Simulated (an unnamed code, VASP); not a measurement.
# One calculation of SrTiO3, two programs

File INCAR:

```
SYSTEM = SrTiO3
PREC = Accurate ; ENCUT = 520
EDIFF = 1E-6 ; ISMEAR = 0
SIGMA = 0.05 ; LREAL = .False.
LASPH = .True. ; NELM = 80
ALGO = Normal ; ISIF = 2
LWAVE = .False. ; LCHARG = .True.
GGA = PE ; LELF = .True.
LVHAR = .True. ; NBANDS = 28
```

Contents of KPOINTS:

```
regular mesh
0
Gamma
  8 8 8
  0 0 0
```

File POSCAR:

```
SrTiO3
1.0
    3.9364094381      0.0000000000      0.0000000000
    0.0000000000      3.9364094381      0.0000000000
    0.0000000000      0.0000000000      3.9364094381
Sr Ti O
1 1 3
Direct
   -0.0212469841      0.0000000000      0.0000000000
    0.5421729399      0.5000000000      0.5000000000
   -0.0093458829      0.5000000000      0.5000000000
    0.4997654046      0.0000000000      0.5000000000
    0.4997654046      0.5000000000      0.0000000000
```

Input for the unnamed code:

```yaml
crystal:
  lattice:
    - [3.9364094381, 0.0, 0.0]
    - [0.0, 3.9364094381, 0.0]
    - [0.0, 0.0, 3.9364094381]
  atoms:
    - { symbol: Sr, position: [-0.0212469841, 0.0, 0.0] }
    - { symbol: Ti, position: [0.5421729399, 0.5, 0.5] }
    - { symbol: O, position: [-0.0093458829, 0.5, 0.5] }
    - { symbol: O, position: [0.4997654046, 0.0, 0.5] }
    - { symbol: O, position: [0.4997654046, 0.5, 0.0] }
basis:
  ecutwfc: 520.0
kpoints:
  mp_grid: { grid: [8, 8, 8] }
hamiltonian:
  xc: pbe
  pseudopotentials: { kind: paw, paw: { folder: soft_1 } }
scf:
  occupations: { method: gaussian, width: 0.05 }
output:
  forces: true
  stress: true
  eigenvalues: true
```

Change from the starting cell: mode 1 frozen in at -0.077 Å and mode 7 at -0.115 Å (largest displacements).

Alike in both runs: task single point; functional PBE; k mesh 8 × 8 × 8; occupations gaussian, width 0.05 eV; no spin polarisation.

```csv
,VASP,unnamed code
version,VASP 6.6.1,unnamed code
potentials or method,"VASP PAW PBE potentials, release 64 (Sr_sv, Ti_sv, O)","scalar-relativistic, plane waves, PAW"
plane-wave cutoff (eV),520,520
valence electrons in the cell,40,40
```

The unnamed code gave:

* gap on the k mesh at the Fermi level (eV): 1.90
* least direct gap on the mesh (eV): 2.50
* pressure (GPa): 3.3
* traceless stress, the component that is largest in VASP (GPa): 4.09
* rms of the force components (eV/Å): 0.533

Which values does VASP return?

gap on the k mesh at the Fermi level (eV): 1.86; least direct gap on the mesh (eV): 2.47; pressure (GPa): 3.9; traceless stress, the component that is largest in VASP (GPa): 4.22; rms of the force components (eV/Å): 0.570.

Atom by atom the forces differ by 0.039 eV/Å (rms over components).

Time and hardware:

|  | unnamed code | VASP |
| --- | --- | --- |
| wall time | 16 s | not given |
| run on | 2 threads | 1 core |
| processor | Arm Neoverse N1 | Intel Xeon 6975P-C (Granite Rapids) |
| launch command | `dft run input.yaml --threads 2 --pin off --max-ram 4096MiB --backend cpu --events-out ev --progress --plain --runs-dir out` | `mpirun -np 1 vasp_std > vasp.out` |

Each run was timed once on a shared host, so it is rough. A run may also have computed things that aren't shown. The unnamed code was a development build.
